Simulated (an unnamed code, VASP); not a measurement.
# Two plane-wave programs on Ca8CO

File INCAR:

```
  PREC = Accurate
  ENCUT = 520
  EDIFF = 1E-6
  ISMEAR = 0
  SIGMA = 0.1
  LREAL = False
  LASPH = True
  NELM = 60
  ALGO = Normal
  ISIF = 2
  LWAVE = False
  LCHARG = True
  LDIPOL = True
  IDIPOL = 3
  DIPOL = 0.5 0.5 0.287
  GGA = PE
  LELF = True
  LVHAR = True
  LVACPOTAV = True
  NBANDS = 56
```

The input KPOINTS:

```
Automatic mesh
0
Gamma
  4 4 1
```

Contents of POSCAR:

```
Ca8CO
1.0
    7.8132359319      0.0000000000      0.0000000000
    0.0000000000      7.8132359319      0.0000000000
    0.0000000000      0.0000000000     20.6093934330
Ca C O
8 1 1
Direct
    0.2500000000      0.2500000000      0.1940862555
    0.2500000000      0.7500000000      0.1940862555
    0.7500000000      0.2500000000      0.1940862555
    0.7500000000      0.7500000000      0.1940862555
    0.0000000000      0.0000000000      0.3206981057
    0.0000000000      0.5000000000      0.3206981057
    0.5000000000      0.0000000000      0.3206981057
    0.5000000000      0.5000000000      0.3206981057
    0.1770468721      0.7500000000      0.4060960581
    0.3229531279      0.7500000000      0.4060960581
```

Input for the unnamed code:

```yaml
crystal:
  lattice:
    - [7.8132359319, 0.0, 0.0]
    - [0.0, 7.8132359319, 0.0]
    - [0.0, 0.0, 20.609393433]
  atoms:
    - { symbol: Ca, position: [0.25, 0.25, 0.1940862555] }
    - { symbol: Ca, position: [0.25, 0.75, 0.1940862555] }
    - { symbol: Ca, position: [0.75, 0.25, 0.1940862555] }
    - { symbol: Ca, position: [0.75, 0.75, 0.1940862555] }
    - { symbol: Ca, position: [0.0, 0.0, 0.3206981057] }
    - { symbol: Ca, position: [0.0, 0.5, 0.3206981057] }
    - { symbol: Ca, position: [0.5, 0.0, 0.3206981057] }
    - { symbol: Ca, position: [0.5, 0.5, 0.3206981057] }
    - { symbol: C, position: [0.1770468721, 0.75, 0.4060960581] }
    - { symbol: O, position: [0.3229531279, 0.75, 0.4060960581] }
basis:
  ecutwfc: 420
kpoints:
  mp_grid: { grid: [4, 4, 1] }
hamiltonian:
  xc: pbe
scf:
  occupations: { method: gaussian, width: 0.1 }
output:
  forces: true
  eigenvalues: true
efield:
  axis: 3
  dipole_correction: true
  ramp_width: 0.04
```

Alike in both runs: task single point; functional PBE; k mesh 4 × 4 × 1; occupations gaussian, width 0.1 eV; no spin polarisation.

|  | VASP | unnamed code |
| --- | --- | --- |
| version | VASP 6.6.1 | unnamed code |
| potentials or method | VASP PAW PBE potentials, release 64 (Ca_sv, C, O) | scalar-relativistic, plane waves, PAW |
| plane-wave cutoff (eV) | 520 | 420 |
| valence electrons in the cell | 90 | 90 |

VASP gave:

| Property | Result |
| --- | --- |
| gap on the k mesh at the Fermi level (eV) | none |
| rms of the force components (eV/Å) | 1.452 |
| work function, face that differs most (eV) | 2.77 |

Task: Which values does the unnamed code return?

Result: gap on the k mesh at the Fermi level (eV): none; rms of the force components (eV/Å): 1.212; work function, face that differs most (eV): 2.77.

Atom by atom the forces differ by 0.243 eV/Å (rms over components). A gap of «none» marks a metal or a gap that the smearing closes.

Noted on VASP's run: the standard files for N, O and F lose accuracy on very short bonds.

How long it took:

|  | unnamed code | VASP |
| --- | --- | --- |
| wall time | 21 s | not given |
| run on | 4 threads | 1 core |
| processor | Intel Xeon Platinum 8375C (Ice Lake) | virtual AMD Turin |
| launch command | `dft run input.yaml --threads 4 --pin off --max-ram 12288MiB --backend cpu --events-out ev --progress --plain --runs-dir out` | `mpirun -np 1 vasp_std > vasp.out` |

Each time is that of a single run on a host shared with other jobs, which can slow it. A run may also have computed things that aren't shown. The unnamed code was a development build.
